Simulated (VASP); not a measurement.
A run of VASP 6.6.1:

INCAR

```
ALGO = Normal ; EDIFF = 1E-7
ENCUT = 520 ; GGA = PE
ISIF = 2 ; ISMEAR = 0
LASPH = T ; LCHARG = F
LREAL = F ; LWAVE = F
NBANDS = 39 ; NELM = 100
PREC = Accurate ; SIGMA = 0.1
```

The input KPOINTS:

```
k-points
0
Gamma
  8 8 8
```

The input POSCAR:

```
Cd4W
1.0
   -3.2370697430      3.2370697430      3.2370697430
    3.2370697430     -3.2370697430      3.2370697430
    3.2370697430      3.2370697430     -3.2370697430
Cd W
4 1
Direct
    0.5000000000      0.5000000000      0.5000000000
    0.5000000000      0.0000000000      0.0000000000
    0.0000000000      0.0000000000      0.5000000000
    0.0000000000      0.5000000000      0.0000000000
    0.0000000000      0.0000000000      0.0000000000
```

Potentials or basis: VASP PAW PBE potentials, release 64 (Cd, W_sv).

The run is started by

```console
$ cat potpaw_PBE.64/Cd/POTCAR potpaw_PBE.64/W_sv/POTCAR > POTCAR
$ mpirun -np 1 vasp_std > vasp.out
```

Hardware: 1 thread of AMD EPYC 9R45 96-Core Processor (Zen 5) (shared host).

Task: Estimate the wall time of this run.

Result: Wall time 86 s on 1 thread of AMD EPYC 9R45 96-Core Processor (Zen 5) (shared host), peak memory 0.3 GiB. Counts: scf iterations 15, k points 29.
